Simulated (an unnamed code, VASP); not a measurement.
AlGa5Sb6: VASP beside the unnamed code

```
Al Ga Sb
1.0
     4.38071    0.00000    0.00000
    -2.19035    3.79381    0.00000
     0.00000    0.00000   21.66196
Al Ga Sb
1 5 6
Direct
  0.33333 0.66667 0.33322
  0.66667 0.33333 0.16671
  0.66667 0.33333 0.50042
  0.66667 0.33333 0.83347
  0.33333 0.66667 0.00009
  0.33333 0.66667 0.66687
  0.66667 0.33333 0.29136
  0.66667 0.33333 0.62498
  0.66667 0.33333 0.95815
  0.33333 0.66667 0.12476
  0.33333 0.66667 0.45822
  0.33333 0.66667 0.79154
```

Alike in both runs: task single point; functional PBE; k mesh 6 × 6 × 1; occupations gaussian, width 0.2 eV; no spin polarisation.

|  | VASP | unnamed code |
| --- | --- | --- |
| version | VASP 6.6.1 | unnamed code |
| potentials or method | VASP PAW PBE potentials, release 64 (Al, Ga_d, Sb) | scalar-relativistic, plane waves, PAW |
| plane-wave cutoff (eV) | 520 | 420 |
| valence electrons in the cell | 98 | 158 |

VASP gave:

| Quantity | Value |
| --- | --- |
| gap on the k mesh at the Fermi level (eV) | none |
| pressure (GPa) | 0.2 |
| traceless stress, the component that is largest in VASP (GPa) | -0.08 |
| rms of the force components (eV/Å) | 0.007 |

Problem. Which values does the unnamed code return?

Solution. gap on the k mesh at the Fermi level (eV): none; pressure (GPa): 0.1; traceless stress, the component that is largest in VASP (GPa): -0.08; rms of the force components (eV/Å): 0.006.

Atom by atom the forces differ by 0.002 eV/Å (rms over components). A gap of «none» marks a metal or a gap that the smearing closes. VASP's potentials hold 98 valence electrons a cell and the unnamed code's 158, so a difference there can come from the potentials and not from the codes.

Spin-orbit coupling is off throughout.

Cost of the runs:

|  | VASP | unnamed code |
| --- | --- | --- |
| wall time | not given | 5.9 s |
| run on | 1 core | 4 threads |
| processor | virtual AMD Turin | Arm Neoverse V2 |
| launch command | `mpirun -np 1 vasp_std > vasp.out` | `dft run input.yaml --threads 4 --pin off --max-ram 8192MiB --backend cpu --events-out ev --progress --plain --runs-dir out` |

Each time is that of a single run on a shared host, so it is rough. A run may also have computed things that aren't shown. The unnamed code was a development build.
